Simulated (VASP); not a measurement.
# CaOsO3 (Pm-3m) in VASP: further runs

CaOsO3 is run at these levels: LDA; tasks: single point.

All numbers are computed with VASP 6.6.1; they aren't measurements. Logs are shortened: lines on timing, memory, paths and dates and some standing lists are left out, and cuts for length are marked.

## 1. The cell of the first run

It takes space group Pm-3m (No. 221, cubic). The conventional cell has a = 3.926 Å, b = 3.926 Å, c = 3.926 Å, α = 90.00°, β = 90.00°, γ = 90.00°. Within 3.7 Å of Ca (site symmetry m-3m) lie 12 O at 2.78 Å and 8 Os at 3.40 Å. Within 2.6 Å of Os (site symmetry m-3m) lie 6 O at 1.96 Å. Within 2.6 Å of O (site symmetry 4/mmm) lie 2 Os at 1.96 Å.

## 2. Single point, LDA

INCAR reads:

```
SYSTEM = CaOsO3
PREC = Accurate ; ENCUT = 600
EDIFF = 1E-6 ; ISMEAR = -1
SIGMA = 0.1 ; LREAL = .False.
LASPH = .True. ; NELM = 120
ALGO = Normal ; ISIF = 2
LWAVE = .False. ; LCHARG = .False.
NBANDS = 26 ; GGA_COMPAT = .False.
```

KPOINTS reads:

```
Automatic mesh
0
Gamma
  6 6 6
  0 0 0
```

POSCAR reads:

```
CaOsO3
1.0
    3.9256376169      0.0000000000      0.0000000000
    0.0000000000      3.9256376169      0.0000000000
    0.0000000000      0.0000000000      3.9256376169
Ca Os O
1 1 3
Direct
    0.0000000000      0.0000000000      0.0000000000
    0.5000000000      0.5000000000      0.5000000000
    0.5000000000      0.5000000000      0.0000000000
    0.5000000000      0.0000000000      0.5000000000
    0.0000000000      0.5000000000      0.5000000000
```

Potentials or basis: VASP PAW LDA potentials, release 64 (Ca_sv, Os, O).

On the command line:

```sh
cat potpaw_LDA.64/Ca_sv/POTCAR potpaw_LDA.64/Os/POTCAR potpaw_LDA.64/O/POTCAR > POTCAR
mpirun -np 1 vasp_std > vasp.out
```

OUTCAR:

```text
SYSTEM = CaOsO3
   PREC = Accurate
   ENCUT = 600
   EDIFF = 1E-6
   ISMEAR = -1
   LREAL = .False.
   LASPH = .True.
   NELM = 120
   ISIF = 2

 ion  position               nearest neighbor table
   1  0.000  0.000  0.000-
   2  0.500  0.500  0.500-   3 1.96   4 1.96   5 1.96   3 1.96   4 1.96   5 1.96
   3  0.500  0.500  0.000-   2 1.96   2 1.96
   4  0.500  0.000  0.500-   2 1.96   2 1.96
   5  0.000  0.500  0.500-   2 1.96   2 1.96

  LATTYP: Found a simple cubic cell.
 ALAT       =     3.9256376169

  Lattice vectors:

 A1 = (   3.9256376169,   0.0000000000,   0.0000000000)
 A2 = (   0.0000000000,   3.9256376169,   0.0000000000)
 A3 = (   0.0000000000,   0.0000000000,   3.9256376169)

Analysis of symmetry for initial positions (statically):
=====================================================================
 Subroutine PRICEL returns:
 Original cell was already a primitive cell.

 Routine SETGRP: Setting up the symmetry group for a
 simple cubic supercell.

 Subroutine GETGRP returns: Found 48 space group operations
 (whereof 48 operations were pure point group operations)
 out of a pool of 48 trial point group operations.

The static configuration has the point symmetry O_h .

Analysis of symmetry for dynamics (positions and initial velocities):
=====================================================================
 Subroutine PRICEL returns:
 Original cell was already a primitive cell.

 Routine SETGRP: Setting up the symmetry group for a
 simple cubic supercell.

 Subroutine GETGRP returns: Found 48 space group operations
 (whereof 48 operations were pure point group operations)
 out of a pool of 48 trial point group operations.

The dynamic configuration has the point symmetry O_h .

 Subroutine INISYM returns: Found 48 space group operations
 (whereof 48 operations are pure point group operations),
 and found     1 'primitive' translations

----------------------------------------------------------------------------------------

                                     Primitive cell

  volume of cell :      60.4966

  direct lattice vectors                    reciprocal lattice vectors
     3.925637617  0.000000000  0.000000000     0.254735688  0.000000000  0.000000000
     0.000000000  3.925637617  0.000000000     0.000000000  0.254735688  0.000000000
     0.000000000  0.000000000  3.925637617     0.000000000  0.000000000  0.254735688

  length of vectors
     3.925637617  3.925637617  3.925637617     0.254735688  0.254735688  0.254735688

  position of ions in fractional coordinates (direct lattice)
     0.000000000  0.000000000  0.000000000
     0.500000000  0.500000000  0.500000000
     0.500000000  0.500000000  0.000000000
     0.500000000  0.000000000  0.500000000
     0.000000000  0.500000000  0.500000000

  ion indices of the primitive-cell ions
   primitive index   ion index
                 1           1
                 2           2
                 3           3
                 4           4
                 5           5

----------------------------------------------------------------------------------------

 KPOINTS: Automatic mesh

Automatic generation of k-mesh.
 Grid dimensions read from file:
 generate k-points for:    6    6    6

 Generating k-lattice:

  Cartesian coordinates                     Fractional coordinates (reciprocal lattice)
     0.042455948  0.000000000  0.000000000     0.166666667  0.000000000  0.000000000
     0.000000000  0.042455948  0.000000000     0.000000000  0.166666667  0.000000000
     0.000000000  0.000000000  0.042455948     0.000000000  0.000000000  0.166666667

  Length of vectors
     0.042455948  0.042455948  0.042455948

  Shift w.r.t. Gamma in fractional coordinates (k-lattice)
     0.000000000  0.000000000  0.000000000

 Subroutine IBZKPT returns following result:
 ===========================================

 Found     20 irreducible k-points:

 Following reciprocal coordinates:
            Coordinates               Weight
  0.000000  0.000000  0.000000      1.000000
  0.166667  0.000000  0.000000      6.000000
  0.333333  0.000000  0.000000      6.000000
  0.500000  0.000000  0.000000      3.000000
  0.166667  0.166667  0.000000     12.000000
  0.333333  0.166667  0.000000     24.000000
[... 12 lines left out ...]
  0.500000  0.500000  0.333333      6.000000
  0.500000  0.500000  0.500000      1.000000
   k-points           NKPTS =     20   k-points in BZ     NKDIM =     20   number of bands    NBANDS=     26
   number of dos      NEDOS =    301   number of ions     NIONS =      5
   total plane-waves  NPLWV =  32768
   dimension x,y,z NGX =    32 NGY =   32 NGZ =   32
   dimension x,y,z NGXF=    64 NGYF=   64 NGZF=   64
   ions per type =               1   1   3
   NGX,Y,Z   is equivalent  to a cutoff of  13.55, 13.55, 13.55 a.u.
   NGXF,Y,Z  is equivalent  to a cutoff of  27.10, 27.10, 27.10 a.u.
 SYSTEM =  CaOsO3
   PREC   = accura    normal or accurate (medium, high low for compatibility)
   ISTART =      0    job   : 0-new  1-cont  2-samecut
   ICHARG =      2    charge: 1-file 2-atom 10-const
   ISPIN  =      1    spin polarized calculation?
   LNONCOLLINEAR =      F non collinear calculations
   LSORBIT =      F    spin-orbit coupling
   LASPH  =      T    aspherical Exc in radial PAW
   ENCUT  =  600.0 eV  44.10 Ry    6.64 a.u.   7.84  7.84  7.84*2*pi/ulx,y,z
   NELM   =    120;   NELMIN=  2; NELMDL= -5     # of ELM steps
   EDIFF  = 0.1E-05   stopping-criterion for ELM
   LREAL  =      F    real-space projection
   EDIFFG = 0.1E-04   stopping-criterion for IOM
   NSW    =      0    number of steps for IOM
   IBRION =     -1    ionic relax: 0-MD 1-quasi-New 2-CG
   NFREE  =      0    steps in history (QN), initial steepest desc. (CG)
   ISIF   =      2    stress and relaxation
   ISYM   =      2    0-nonsym 1-usesym 2-fastsym
   POTIM  = 0.5000    time-step for ionic-motion
   TEBEG  =    0.0;   TEEND  =   0.0 temperature during run
   PSTRESS=    0.0 pullay stress
   NELECT =      36.0000    total number of electrons
   NUPDOWN=      -1.0000    fix difference up-down
   EMIN   =  10.00;   EMAX   =-10.00  energy-range for DOS
   EFERMI =   0.00;   METHOD = LEGACY
   ISMEAR =    -1;   SIGMA  =   0.10  broadening in eV -4-tet -1-fermi 0-gaus
   EFERMI_NEDOS =   21; number of points for ismear=-14 and -15
   IALGO  =     38    algorithm
   IMIX   =      4    mixing-type and parameters
     AMIX     =   0.40;   BMIX     =  1.00
     AMIX_MAG =   1.60;   BMIX_MAG =  1.00
  volume/ion in A,a.u.               =      12.10        81.65
  Fermi-wavevector in a.u.,A,eV,Ry     =   1.376994  2.602142 25.798186  1.896113
  Thomas-Fermi vector in A             =   2.502188
   LORBIT       =      0    0 simple, 1 ext, 2 COOP (PROOUT), +10 PAW based schemes
   GGA     = CA    functional components
   LHFCALC =     F    Hartree Fock is set to
   AEXX    =    0.0000 exact exchange contribution
   IVDW    =     0    specifies the selected vdW correction
   LEPSILON=     F    determine dielectric tensor
   LRPA    =     F    only Hartree local field effects (RPA)
 non-spin polarized calculation
  energy-cutoff  :      600.00
  volume of cell :       60.50
 maximum number of plane-waves:      2040
 NGX is ok and might be reduce to    32

 number of electron      35.9999978 magnetization

 Free energy of the ion-electron system (eV)
  ---------------------------------------------------
  ext. energy  EPLUGINS =         0.00000000
  ---------------------------------------------------
  free energy    TOTEN  =       -40.36955093 eV

  energy without entropy =      -40.25872180  energy(sigma->0) =      -40.31413636

 E-fermi :   6.0139     XC(G=0): -11.7592

 val. band max:        5.9660474077   @ k =   0.3333   0.3333   0.0000
 cond. band min:       6.0322680236   @ k =   0.3333   0.3333   0.1667
 fundamental gap:      0.0662206159
 Fermi energy:         6.0139268990

 k-point     1 :       0.0000    0.0000    0.0000
  band No.  band energies     occupation
      1     -35.3453      2.00000
      2     -16.6024      2.00000
      3     -16.6024      2.00000
      4     -16.6024      2.00000
      5     -14.6438      2.00000
      6     -13.5395      2.00000
[... 18 lines left out ...]
     25       9.8078      0.00000
     26       9.8078      0.00000

 k-point     2 :       0.1667    0.0000    0.0000
  band No.  band energies     occupation
      1     -35.3438      2.00000
      2     -16.6759      2.00000
      3     -16.5997      2.00000
      4     -16.5997      2.00000
      5     -14.4697      2.00000
      6     -13.5312      2.00000
[... 18 lines left out ...]
     25       9.7206      0.00000
     26       9.9655      0.00000

 k-point     3 :       0.3333    0.0000    0.0000
  band No.  band energies     occupation
      1     -35.3407      2.00000
      2     -16.8072      2.00000
      3     -16.5944      2.00000
      4     -16.5944      2.00000
      5     -14.1359      2.00000
      6     -13.5144      2.00000
[... 18 lines left out ...]
     25      10.2614      0.00000
     26      10.2638      0.00000

 k-point     4 :       0.5000    0.0000    0.0000
  band No.  band energies     occupation
      1     -35.3392      2.00000
      2     -16.8669      2.00000
      3     -16.5918      2.00000
      4     -16.5918      2.00000
      5     -13.9814      2.00000
      6     -13.5060      2.00000
[... 18 lines left out ...]
     25      10.3908      0.00000
     26      10.3908      0.00000
[... 380 lines left out ...]
      1     -35.3313      2.00000
      2     -16.7101      2.00000
      3     -16.6733      2.00000
      4     -16.6541      2.00000
      5     -13.2694      2.00000
      6     -13.1014      2.00000
[... 18 lines left out ...]
     25      11.3439      0.00000
     26      11.9483      0.00000

 k-point    19 :       0.5000    0.5000    0.3333
  band No.  band energies     occupation
      1     -35.3300      2.00000
      2     -16.6905      2.00000
      3     -16.6905      2.00000
      4     -16.6511      2.00000
      5     -13.2131      2.00000
      6     -12.9201      2.00000
[... 18 lines left out ...]
     25      11.5855      0.00000
     26      11.7485      0.00000

 k-point    20 :       0.5000    0.5000    0.5000
  band No.  band energies     occupation
      1     -35.3287      2.00000
      2     -16.6749      2.00000
      3     -16.6749      2.00000
      4     -16.6749      2.00000
      5     -12.9440      2.00000
      6     -12.9440      2.00000
[... 18 lines left out ...]
     25      11.2055      0.00000
     26      12.8096      0.00000

------------------------ aborting loop because EDIFF is reached ----------------------------------------

  FORCE on cell =-STRESS in cart. coord.  units (eV):
  Direction    XX          YY          ZZ          XY          YZ          ZX
  --------------------------------------------------------------------------------------
  -------------------------------------------------------------------------------------
  Total       -3.2930348     -3.2930348     -3.2930348      0.0000000     -0.0000000      0.0000000
  in kB      -87.2120065    -87.2120065    -87.2120065      0.0000000     -0.0000000      0.0000000
  external PRESSURE =     -87.2120065 kB  Pullay stress =       0.0000000 kB

 VOLUME and BASIS-vectors are now :
 -----------------------------------------------------------------------------
  energy-cutoff  :      600.00
  volume of cell :       60.50
      direct lattice vectors                 reciprocal lattice vectors
     3.925637617  0.000000000  0.000000000     0.254735688  0.000000000  0.000000000
     0.000000000  3.925637617  0.000000000     0.000000000  0.254735688  0.000000000
     0.000000000  0.000000000  3.925637617     0.000000000  0.000000000  0.254735688

 POSITION                                       TOTAL-FORCE (eV/Angst)
 -----------------------------------------------------------------------------------
      0.00000      0.00000      0.00000         0.000000      0.000000      0.000000
      1.96282      1.96282      1.96282         0.000000      0.000000      0.000000
      1.96282      1.96282      0.00000         0.000000      0.000000      0.000000
      1.96282      0.00000      1.96282         0.000000      0.000000      0.000000
      0.00000      1.96282      1.96282         0.000000      0.000000      0.000000
 -----------------------------------------------------------------------------------
    total drift:                                0.000000     -0.000000     -0.000000

  FREE ENERGIE OF THE ION-ELECTRON SYSTEM (eV)
  ---------------------------------------------------
  free  energy   TOTEN  =       -40.3695509316 eV

  energy  without entropy=      -40.2587217970  energy(sigma->0) =      -40.31413636
```

Wall time 53 s (1 thread of Intel Xeon 8481C, shared host); peak memory 0.18 GiB.

What came out:

```yaml
Free_energy: -40.3696 eV
Pressure: -8.7 GPa
Band_gap_on_the_k_mesh: zero (bands 18 and 19 overlap by 4.07 eV)
```

Caveat: the cell stands under tension; spin-orbit coupling is left out, which moves the levels of the heavy elements.

## 3. Single point, LDA

This run uses another cell than the first one, of 11.85 Å³/atom.

INCAR reads:

```
SYSTEM = CaOsO3
ALGO = Normal ; EDIFF = 1E-6
ENCUT = 600 ; GGA = CA
GGA_COMPAT = .FALSE. ; ISIF = 2
ISMEAR = -1 ; LASPH = .TRUE.
LCHARG = .FALSE. ; LREAL = .FALSE.
LWAVE = .FALSE. ; NBANDS = 26
NELM = 120 ; PREC = Accurate
SIGMA = 0.1
```

KPOINTS reads:

```
k-points
0
G
  6 6 6
  0 0 0
```

Changes to POSCAR since step 2:

```diff
@@ -2,5 +2,5 @@
 1.0
-    3.9256376169      0.0000000000      0.0000000000
-    0.0000000000      3.9256376169      0.0000000000
-    0.0000000000      0.0000000000      3.9256376169
+    3.8987488441      0.0000000000      0.0000000000
+    0.0000000000      3.8987488441      0.0000000000
+    0.0000000000      0.0000000000      3.8987488441
 Ca Os O
```

Potentials or basis: VASP PAW LDA potentials, release 64 (Ca_sv, Os, O).

On the command line:

```sh
cat potpaw_LDA.64/Ca_sv/POTCAR potpaw_LDA.64/Os/POTCAR potpaw_LDA.64/O/POTCAR > POTCAR
mpirun -np 1 vasp_std > vasp.out
```

Run time: 28 s. Hardware: 1 thread of Intel Xeon (Emerald Rapids), shared host; peak memory 0.18 GiB.

The run converged. Its results:

```
Free energy            : -40.4178 eV
Pressure               : -4.6 GPa
Band gap on the k mesh : zero (bands 18 and 19 overlap by 4.20 eV)
```

Levels at points of the mesh, in eV from the Fermi level:
| k point | band 15 | band 16 | band 17 | band 18 | band 19 | band 20 |
| --- | --- | --- | --- | --- | --- | --- |
| (0.00, 0.00, 0.00) | -3.82 | -3.82 | -3.21 | -3.21 | -3.21 | 0.58 |
| (0.50, 0.00, 0.00) | -4.07 | -4.07 | -3.07 | 0.06 | 0.06 | 0.61 |
| (0.50, 0.50, 0.00) | -4.95 | -3.08 | 0.04 | 0.04 | 0.66 | 1.83 |
| (0.50, 0.50, 0.50) | -2.99 | -2.99 | 0.99 | 0.99 | 0.99 | 2.86 |

Caveat: the cell stands under tension; spin-orbit coupling is left out, which moves the levels of the heavy elements.

The gap in the log of VASP goes by the Fermi energy; the results here count the filled bands.